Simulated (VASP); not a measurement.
# Ru (P6_3/mmc) in VASP: elastic constants with LDA

Aim: the elastic constants of Ru with LDA.

All numbers are computed with VASP 6.6.1; they aren't measurements. Logs are shortened: lines on timing, memory, paths and dates and some standing lists are left out, and cuts for length are marked.

## 1. The cell of the first run

It takes space group P6_3/mmc (No. 194, hexagonal). The conventional cell has a = 2.666 Å, b = 2.666 Å, c = 4.209 Å, α = 90.00°, β = 90.00°, γ = 120.00°. Within 3.4 Å of Ru (site symmetry -6m2) lie 12 Ru at 2.61 to 2.67 Å.

## 2. Elastic constants, LDA

Contents of INCAR:

```
ALGO = Normal ; EDIFF = 1E-8
ENCUT = 500 ; GGA = CA
GGA_COMPAT = False ; IBRION = 6
ISIF = 3 ; ISMEAR = -1
KPAR = 4 ; LASPH = True
LCHARG = False ; LREAL = False
LWAVE = False ; NBANDS = 21
NELM = 120 ; NFREE = 2
NSW = 1 ; POTIM = 0.015
PREC = Accurate ; SIGMA = 0.1
```

Contents of KPOINTS:

```
k-points
0
Gamma
  20 20 12
```

Contents of POSCAR:

```
Ru
1.0
    2.6660821565      0.0000000000      0.0000000000
   -1.3330410782      2.3088948761      0.0000000000
    0.0000000000      0.0000000000      4.2089568548
Ru
2
Direct
    0.3333333333      0.6666666667      0.2500000000
    0.6666666667      0.3333333333      0.7500000000
```

Potentials or basis: VASP PAW LDA potentials, release 64 (Ru_pv).

The run is started by

```sh
$ cat potpaw_LDA.64/Ru_pv/POTCAR > POTCAR
$ mpirun -np 4 vasp_std > vasp.out
```

OUTCAR:

```text
EDIFF = 1E-8
   ENCUT = 500
   GGA = CA
   IBRION = 6
   ISIF = 3
   ISMEAR = -1
   LASPH = True
   LREAL = False
   NELM = 120
   NFREE = 2
   NSW = 1
   POTIM = 0.015
   PREC = Accurate

 ion  position               nearest neighbor table
   1  0.333  0.667  0.250-   2 2.61   2 2.61   2 2.61   2 2.61   2 2.61   2 2.61
   2  0.667  0.333  0.750-   1 2.61   1 2.61   1 2.61   1 2.61   1 2.61   1 2.61

  LATTYP: Found a hexagonal cell.
 ALAT       =     2.6660821565
 C/A-ratio  =     1.5787048589

  Lattice vectors:

 A1 = (   2.6660821565,   0.0000000000,   0.0000000000)
 A2 = (  -1.3330410782,   2.3088948761,   0.0000000000)
 A3 = (   0.0000000000,   0.0000000000,   4.2089568548)

Analysis of symmetry for initial positions (statically):
=====================================================================
 Subroutine PRICEL returns:
 Original cell was already a primitive cell.

 Routine SETGRP: Setting up the symmetry group for a
 hexagonal supercell.

 Subroutine GETGRP returns: Found 24 space group operations
 (whereof 12 operations were pure point group operations)
 out of a pool of 24 trial point group operations.

The static configuration has the point symmetry D_3d.
 The point group associated with its full space group is D_6h.

Analysis of symmetry for dynamics (positions and initial velocities):
=====================================================================
 Subroutine PRICEL returns:
 Original cell was already a primitive cell.

 Routine SETGRP: Setting up the symmetry group for a
 hexagonal supercell.

 Subroutine GETGRP returns: Found 24 space group operations
 (whereof 12 operations were pure point group operations)
 out of a pool of 24 trial point group operations.

The dynamic configuration has the point symmetry D_3d.
 The point group associated with its full space group is D_6h.

 Subroutine INISYM returns: Found 24 space group operations
 (whereof 12 operations are pure point group operations),
 and found     1 'primitive' translations

----------------------------------------------------------------------------------------

                                     Primitive cell

  volume of cell :      25.9091

  direct lattice vectors                    reciprocal lattice vectors
     2.666082156  0.000000000  0.000000000     0.375082215  0.216553818  0.000000000
    -1.333041078  2.308894876  0.000000000     0.000000000  0.433107635  0.000000000
     0.000000000  0.000000000  4.208956855     0.000000000  0.000000000  0.237588560

  length of vectors
     2.666082156  2.666082156  4.208956855     0.433107635  0.433107635  0.237588560

  position of ions in fractional coordinates (direct lattice)
     0.333333333  0.666666667  0.250000000
     0.666666667  0.333333333  0.750000000

  ion indices of the primitive-cell ions
   primitive index   ion index
                 1           1
                 2           2

----------------------------------------------------------------------------------------
[... 114 lines left out ...]
  ---------------------------------------------------
  ext. energy  EPLUGINS =         0.00000000
  ---------------------------------------------------
  free energy    TOTEN  =       -21.41085684 eV

  energy without entropy =      -21.36090400  energy(sigma->0) =      -21.38588042

------------------------ aborting loop because EDIFF is reached ----------------------------------------

  FORCE on cell =-STRESS in cart. coord.  units (eV):
  Direction    XX          YY          ZZ          XY          YZ          ZX
  --------------------------------------------------------------------------------------
  -------------------------------------------------------------------------------------
  Total        0.8153155      0.8153155      0.8343585      0.0000000     -0.0000000     -0.0000000
  in kB       50.4178264     50.4178264     51.5954159      0.0000000     -0.0000000     -0.0000000
  external PRESSURE =      50.8103562 kB  Pullay stress =       0.0000000 kB
[... 89 lines left out ...]
  FREE ENERGIE OF THE ION-ELECTRON SYSTEM (eV)
  ---------------------------------------------------
  free  energy   TOTEN  =       -21.3852413741 eV

  energy  without entropy=      -21.3358602438  energy(sigma->0) =      -21.36055081

[... ionic steps 4 to 14 ...]

--------------------------------------- Ionic step       15  -------------------------------------------

 number of electron      27.9999992 magnetization

------------------------ aborting loop because EDIFF is reached ----------------------------------------
[... 67 lines left out ...]
--------------------------------------- Ionic step       17  -------------------------------------------

 number of electron      27.9999994 magnetization

 Free energy of the ion-electron system (eV)
  ---------------------------------------------------
  ext. energy  EPLUGINS =         0.00000000
  ---------------------------------------------------
  free energy    TOTEN  =       -21.40919050 eV

  energy without entropy =      -21.35922201  energy(sigma->0) =      -21.38420625

 E-fermi :  13.6048     XC(G=0): -14.6704

 val. band max:       13.6012924717   @ k =  -0.0500   0.4500   0.3333
 cond. band min:      13.6048221072   @ k =   0.3000   0.1500   0.2500
 fundamental gap:      0.0035296355
 Fermi energy:        13.6048102572

 k-point     1 :       0.0000    0.0000    0.0000
  band No.  band energies     occupation
      1     -30.0799      2.00000
      2     -28.9731      2.00000
      3     -28.9731      2.00000
      4     -28.7706      2.00000
      5     -28.7706      2.00000
      6     -28.7173      2.00000
[... 565 lines left out ...]
     20      23.5077      0.00000
     21      24.0288      0.00000

 [... further k-points ...]

------------------------ aborting loop because EDIFF is reached ----------------------------------------

  FORCE on cell =-STRESS in cart. coord.  units (eV):
  Direction    XX          YY          ZZ          XY          YZ          ZX
  --------------------------------------------------------------------------------------
  -------------------------------------------------------------------------------------
  Total        0.8186622      0.8186622      0.8498500      0.0000000      0.0000000      0.0000000
  in kB       50.6247784     50.6247784     52.5533837      0.0000000      0.0000000      0.0000000
  external PRESSURE =      51.2676468 kB  Pullay stress =       0.0000000 kB
[... 17 lines left out ...]
  FREE ENERGIE OF THE ION-ELECTRON SYSTEM (eV)
  ---------------------------------------------------
  free  energy   TOTEN  =       -21.4091904979 eV

  energy  without entropy=      -21.3592220111  energy(sigma->0) =      -21.38420625

 INTERNAL STRAIN TENSORS FROM STRAINED CELLS
 ============================================

 INTERNAL STRAIN TENSOR FOR ION    1 for displacements in x,y,z  (eV/Angst):
          X           Y           Z          XY          YZ          ZX
  --------------------------------------------------------------------------------
  x    -0.00000     0.00000     0.00000    -3.07998    -0.00000     0.00000
  y    -3.08410     3.07954    -0.00000     0.00024    -0.00008     0.00015
  z    -0.00000    -0.00000     0.00000    -0.00000    -0.00438     0.00000

 INTERNAL STRAIN TENSORS FROM DISPLACED ATOMS
 ============================================

 INTERNAL STRAIN TENSOR FOR ION    1 for displacements in x,y,z  (eV/Angst):
          X           Y           Z          XY          YZ          ZX
  --------------------------------------------------------------------------------
  x    -0.00000     0.00000     0.00000    -3.07760     0.00000     0.00000
  y    -3.07760     3.07760     0.00000     0.00000     0.00000     0.00000
  z     0.00000    -0.00000     0.00000     0.00000     0.00000     0.00000

 INTERNAL STRAIN TENSOR FOR ION    2 for displacements in x,y,z  (eV/Angst):
          X           Y           Z          XY          YZ          ZX
  --------------------------------------------------------------------------------
  x     0.00000    -0.00000    -0.00000     3.07760     0.00000     0.00000
  y     3.07760    -3.07760     0.00000    -0.00000     0.00000     0.00000
  z     0.00000     0.00000     0.00000    -0.00000     0.00000    -0.00000

 Eigenvectors and eigenvalues of the dynamical matrix
 ----------------------------------------------------

   1 f  =    8.467828 THz    53.204934 2PiTHz  282.456345 cm-1    35.020108 meV
             X         Y         Z           dx          dy          dz
     -0.000000  1.539263  1.052239     0.000000    0.000000    0.707107
      1.333041  0.769632  3.156718     0.000000   -0.000000   -0.707107
[... 16 lines left out ...]
   5 f  =    0.000000 THz     0.000000 2PiTHz    0.000001 cm-1     0.000000 meV
             X         Y         Z           dx          dy          dz
     -0.000000  1.539263  1.052239     0.705190   -0.051101   -0.009791
      1.333041  0.769632  3.156718     0.705190   -0.051101   -0.009791

   6 f/i=    0.000000 THz     0.000001 2PiTHz    0.000003 cm-1     0.000000 meV
             X         Y         Z           dx          dy          dz
     -0.000000  1.539263  1.052239     0.003359   -0.088073    0.701592
      1.333041  0.769632  3.156718     0.003359   -0.088073    0.701592

--------------------------------------------------------------------------------------------------------

 ELASTIC MODULI CONTR FROM IONIC RELAXATION (kBar)
 Direction    XX          YY          ZZ          XY          YZ          ZX
 --------------------------------------------------------------------------------
 XX         -70.8126     70.8126      0.0000     -0.0000      0.0000     -0.0000
 YY          70.8126    -70.8126      0.0000     -0.0000      0.0000      0.0000
 ZZ           0.0000      0.0000     -0.0000      0.0000      0.0000      0.0000
 XY          -0.0000     -0.0000      0.0000    -70.8126      0.0000      0.0000
 YZ           0.0000      0.0000      0.0000      0.0000      0.0000      0.0000
 ZX          -0.0000      0.0000      0.0000      0.0000      0.0000     -0.0000
 --------------------------------------------------------------------------------

 TOTAL ELASTIC MODULI (kBar)
 Direction    XX          YY          ZZ          XY          YZ          ZX
 --------------------------------------------------------------------------------
 XX        6900.9954   2292.4388   2144.8262      0.0000     -0.0000     -0.0000
 YY        2292.4388   6900.9954   2144.8262      0.0000      0.0000      0.0000
 ZZ        2144.8262   2144.8262   7763.3432      0.0000     -0.0000      0.0000
 XY           0.0000      0.0000      0.0000   2304.2783      0.0000     -0.0000
 YZ          -0.0000      0.0000     -0.0000      0.0000   2217.3605      0.0000
 ZX          -0.0000      0.0000      0.0000      0.0000      0.0000   2217.3604
 --------------------------------------------------------------------------------
```

Run time: 7.5 min. Hardware: 4 MPI ranks of Intel Xeon 6975P-C (Granite Rapids), shared host; peak memory 1 GiB.

Results:

```
Voigt bulk modulus            : 391 GPa
Highest phonon frequency at Γ : 282 cm⁻¹
```

Phonon frequencies in cm⁻¹ (negative: imaginary):
| q point | frequencies |
| --- | --- |
| (0.000, 0.000, 0.000) | 0 0 0 211 211 282 |

Elastic tensor in Voigt notation (GPa, in the Cartesian axes of the cell as first typed):
```
695 234 220   0   0   0
234 695 220   0   0   0
220 220 781   0   0   0
  0   0   0 222   0   0
  0   0   0   0 222   0
  0   0   0   0   0 230
```

Clamped-ion elastic tensor (GPa):
```
702 227 220   0   0   0
227 702 220   0   0   0
220 220 781   0   0   0
  0   0   0 222   0   0
  0   0   0   0 222   0
  0   0   0   0   0 238
```

Pressure term: the cell is under a pressure of 5.1 GPa, the mean of the first three numbers on OUTCAR's first "in kB" line. With IBRION = 6, VASP's tables follow a convention in which the nine constants of the upper-left block (C11, C12, …, C33) lack the cell's pressure, while stability, moduli and sound speeds follow from the slopes of stress against strain, which include it. So 5.1 GPa was added to those nine, and the others, such as C44, are unchanged. That makes C11 695 GPa in place of 690, and the Voigt bulk modulus 391 GPa in place of 386. The table in the OUTCAR excerpt is as VASP printed it.

Caveat: the cell is under stress, which shifts elastic constants.
